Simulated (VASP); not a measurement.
A run of VASP 6.6.1 is set up as follows.

File INCAR:

```
SYSTEM = Rb
ALGO = Normal
EDIFF = 1E-7
ENCUT = 520
GGA = PS
ISIF = 2
ISMEAR = -1
LASPH = .True.
LCHARG = .False.
LREAL = .False.
LWAVE = .False.
NBANDS = 20
NELM = 100
PREC = Accurate
SIGMA = 0.05
```

The input KPOINTS:

```
k-points
0
Gamma
  5 5 7
  0 0 0
```

The input POSCAR:

```
Rb
1.0
    7.0580575818      0.0000000000      0.0000000000
   -3.5290287909      6.1124571672      0.0000000000
    0.0000000000      0.0000000000      4.2139317697
Rb
3
Direct
    0.0000000000      0.0000000000      0.0000000000
    0.3333333333      0.6666666667      0.5000000000
    0.6666666667      0.3333333333      0.5000000000
```

Potentials or basis: VASP PAW PBE potentials, release 64 (Rb_sv).

Run with:

```sh
$ cat potpaw_PBE.64/Rb_sv/POTCAR > POTCAR
$ mpirun -np 1 vasp_std > vasp.out
```

(1) Predict the band gap on the k mesh.

(2) Estimate the pressure.

Answers

(1) zero (an odd number of electrons rules out a gap without spin polarisation).

(2) 2.0 GPa.

Caveat: the PAW data sets were made with another functional, which shifts forces and pressure a little.

Run time: the PBEsol single point behind this (3 atoms in its input) needed 45 s of wall time on one MPI rank of Intel Xeon 6975P-C (Granite Rapids). The host was shared with other jobs.
